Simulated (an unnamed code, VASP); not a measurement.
CsTa2 in VASP and in the unnamed code

Contents of INCAR:

```
PREC = Accurate ; ENCUT = 500
EDIFF = 1E-6 ; ISMEAR = 0
SIGMA = 0.2 ; LREAL = F
LASPH = T ; NELM = 120
ALGO = Normal ; ISIF = 2
LWAVE = F ; LCHARG = F
GGA = PE ; NBANDS = 44
GGA_COMPAT = F
```

Contents of KPOINTS:

```
Automatic mesh
0
Gamma
  8 4 4
```

Contents of POSCAR:

```
CsTa2
1.0
    0.0000000000      0.0000000000     -3.0266640126
   -2.6361594093     -4.5672495775      0.0000000000
   -7.9084782279      4.5672495775      0.0000000000
Cs Ta
2 4
Direct
    0.5000000000      0.0000000000      1.0000000000
    0.5000000000      0.5000000000      0.5000000000
    0.5000000000      0.4999651524      0.8333449492
    0.5000000000      0.9999651524      0.3333449492
    0.5000000000      0.0000348476      0.6666550508
    0.5000000000      0.5000348476      0.1666550508
```

Input for the unnamed code:

```yaml
crystal:
  lattice:
    - [0.0, 0.0, -3.0266640126]
    - [-2.6361594093, -4.5672495775, 0.0]
    - [-7.9084782279, 4.5672495775, 0.0]
  atoms:
    - { symbol: Cs, position: [0.5, 0.0, 1.0] }
    - { symbol: Cs, position: [0.5, 0.5, 0.5] }
    - { symbol: Ta, position: [0.5, 0.4999651524, 0.8333449492] }
    - { symbol: Ta, position: [0.5, 0.9999651524, 0.3333449492] }
    - { symbol: Ta, position: [0.5, 3.48476e-05, 0.6666550508] }
    - { symbol: Ta, position: [0.5, 0.5000348476, 0.1666550508] }
basis:
  ecutwfc: 420
kpoints:
  mp_grid: { grid: [8, 4, 4] }
hamiltonian:
  xc: pbe
scf:
  occupations: { method: gaussian, width: 0.2 }
  lower_state_search: "off"
output:
  forces: true
  stress: true
  eigenvalues: true
```

Alike in both runs: task single point; functional PBE; k mesh 8 × 4 × 4; occupations gaussian, width 0.2 eV; no spin polarisation.

```csv
,VASP,unnamed code
version,VASP 6.6.1,unnamed code
potentials or method,"VASP PAW PBE potentials, release 64 (Cs_sv, Ta_sv_GW)","scalar-relativistic, plane waves, PAW"
plane-wave cutoff (eV),500,420
valence electrons in the cell,70,70
```

```csv
,VASP,unnamed code,unnamed code less VASP
gap on the k mesh at the Fermi level (eV),none,none,-
pressure (GPa),0.4,0.1,-0.37
"traceless stress, the component that is largest in VASP (GPa)",-0.66,-0.17,+0.485
rms of the force components (eV/Å),0.029,0.029,-0.0005
```

Atom by atom the forces differ by 0.001 eV/Å (rms over components). A gap of «none» marks a metal or a gap that the smearing closes.

Neither program's run includes spin-orbit coupling.

Cost of the runs:

- unnamed code: 14 s of wall time on 1 thread of an Arm Neoverse V2, started by `dft run input.yaml --threads 1 --pin off --max-ram 2560MiB --backend cpu --events-out ev --progress --plain --runs-dir out`.

Each time is that of a single run on a shared host, so it is rough. A run may also have computed things that aren't shown. The unnamed code was a development build.
